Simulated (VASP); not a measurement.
Input of a VASP 6.6.1 run:

The input INCAR:

```
ALGO     = All            # electronic algorithm
EDIFF    = 1E-6           # SCF threshold, eV
ENCUT    = 550            # plane-wave cutoff, eV
GGA      = PE             # functional
GGA_COMPAT= False        
ISEARCH  = 1            
ISIF     = 2              # what is computed and relaxed
ISMEAR   = 0              # smearing method
KPAR     = 4            
LASPH    = True           # aspherical terms in the spheres
LCHARG   = False          # write CHGCAR
LREAL    = False          # projectors in reciprocal space
LWAVE    = False          # write WAVECAR
NBANDS   = 34             # bands
NELM     = 300            # most SCF steps
PREC     = Accurate       # precision mode
SIGMA    = 0.1            # smearing width, eV
```

Contents of KPOINTS:

```
k-points
0
Gamma
  6 6 4
```

Contents of POSCAR:

```
K3Ti2
1.0
    5.4484070400      0.0000000000      0.0000000000
   -2.7242035200      4.7184589000      0.0000000000
    0.0000000000      0.0000000000      6.4156609300
K Ti
3 2
Direct
    0.5000000000      0.0000000000      0.5000000000
    0.0000000000      0.5000000000      0.5000000000
    0.5000000000      0.5000000000      0.5000000000
    0.0000000000      0.0000000000      0.3267811700
    0.0000000000      0.0000000000      0.6732188300
```

Potentials or basis: VASP PAW PBE potentials, release 64 (K_sv, Ti_sv).

The run is started by

```bash
$ cat potpaw_PBE.64/K_sv/POTCAR potpaw_PBE.64/Ti_sv/POTCAR > POTCAR
$ mpirun -np 4 vasp_std > vasp.out
```

Task: Predict the band gap on the k mesh.

Result: Zero (an odd number of electrons rules out a gap without spin polarisation).

Task: Estimate the largest force.

Result: 1.324 eV/Å.

Task: Estimate the pressure.

Result: 13.7 GPa.

Forces in eV/Å, atoms in the order of the input:
```
K    0.000  0.000  0.000
K    0.000  0.000  0.000
K    0.000  0.000  0.000
Ti   0.000  0.000 -1.324
Ti   0.000  0.000  1.324
```

Caveat: the stress differs along the axes, from -1 to 21 GPa; forces of over 1 eV/Å act on the atoms, so gaps and moduli don't describe the material at rest.

Timing: the PBE single point behind this (5 atoms in its input) took 2 min on 4 MPI ranks of Intel Xeon Platinum 8259CL (Skylake/Cascade Lake). The host was shared with other jobs.
